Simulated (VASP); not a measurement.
Crystal: Al.

```xyz
2
Lattice="0.0000 -3.2350 0.0000 -3.2350 0.0000 0.0000 0.0000 0.0000 -3.2350" Properties=species:S:1:pos:R:3 pbc="T T T"
Al   -1.5284   -1.1907   -2.0583
Al   -0.0891   -0.4268    0.4408
```

| Item | Value |
| --- | --- |
| Program | VASP 6.6.1 |
| Task | relaxation of the atoms |
| Functional | LDA |
| Potentials or basis | VASP PAW LDA potentials, release 64 (Al) |
| Cutoff | 450 eV |
| k mesh | 10 × 10 × 10 |
| Occupations | gaussian, width 0.15 eV |
| Spin | no spin polarisation |

At the start: pressure 52.4 GPa; volume 16.93 Å³/atom.

Question: How do energy, volume and symmetry change on relaxing?

Answer: Over 13 steps the energy falls by 2852.1 meV/atom; space group Im-3m (No. 229, to 0.05 Å).

Step by step:
```csv
step,energy change (eV),largest force (eV/Å),pressure (GPa)
1,0.0000,14.4995,52.38
2,-5.2404,1.7087,4.44
3,-5.1384,2.8106,5.09
4,-5.2942,1.8813,3.47
5,-5.2951,1.8260,3.50
6,-5.5298,1.0692,0.10
7,-5.6485,0.6217,-1.74
8,-5.6606,0.5625,-1.95
9,-5.6907,0.3043,-2.36
10,-5.7034,0.0730,-2.51
11,-5.7035,0.0719,-2.51
12,-5.7041,0.0349,-2.52
13,-5.7042,0.0007,-2.52
```

Final structure:
```xyz
2
Lattice="0.0000 -3.2350 0.0000 -3.2350 0.0000 0.0000 0.0000 0.0000 -3.2350" Properties=species:S:1:pos:R:3 pbc="T T T"
Al   -1.6176   -1.6176   -1.6175
Al   -3.2349   -3.2350   -0.0001
```

Time and hardware: the LDA relaxation behind this (2 atoms in its input) took 11 min of wall time on one MPI rank of Intel Xeon 8259CL. Launch command: `mpirun -np 1 vasp_std > vasp.out`. The host was shared with other jobs.
